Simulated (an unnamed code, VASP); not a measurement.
# One calculation of AsP2, two programs

```
CELL_PARAMETERS angstrom
0.00000 3.66086 3.66086
3.66086 0.00000 3.66086
3.66086 3.66086 0.00000
ATOMIC_POSITIONS crystal
P 0.62500 0.62500 0.62500
P 0.12500 0.62500 0.62500
P 0.62500 0.62500 0.12500
P 0.62500 0.12500 0.62500
As 0.00000 0.00000 0.00000
As 0.25000 0.25000 0.25000
```

Alike in both runs: functional PBE; k mesh 4 × 4 × 4; occupations gaussian, width 0.1 eV; no spin polarisation.

The unnamed code relaxed the structure, and its values are those at the end. VASP's run is a single point on that final structure, the one shown.

```csv
,VASP,unnamed code
version,VASP 6.6.1,unnamed code
potentials or method,"VASP PAW PBE potentials, release 64 (P, As)","scalar-relativistic, plane waves, PAW"
plane-wave cutoff (eV),500,420
valence electrons in the cell,30,50
```

VASP gave:

| Quantity | Value |
| --- | --- |
| gap on the k mesh at the Fermi level (eV) | none |
| pressure (GPa) | -0.2 |

Task: Which values does the unnamed code return?

Result: gap on the k mesh at the Fermi level (eV): none; pressure (GPa): -0.1.

A gap of «none» marks a metal or a gap that the smearing closes. VASP's potentials hold 30 valence electrons a cell and the unnamed code's 50, so a difference there can come from the potentials and not from the codes.

The k mesh is coarse, so the values compare programs but aren't converged.

Time and hardware:

- unnamed code: 4.4 s of wall time on 1 thread of an Intel Xeon 6975P-C (Granite Rapids), started by `dft run input.yaml --threads 1 --pin off --max-ram 2560MiB --backend cpu --events-out ev --progress --plain --runs-dir out`.

Each time is that of a single run on a host shared with other jobs, which can slow it. The unnamed code's time covers its whole relaxation, of 4 steps. The unnamed code was a development build. These times show the scale of the cost.
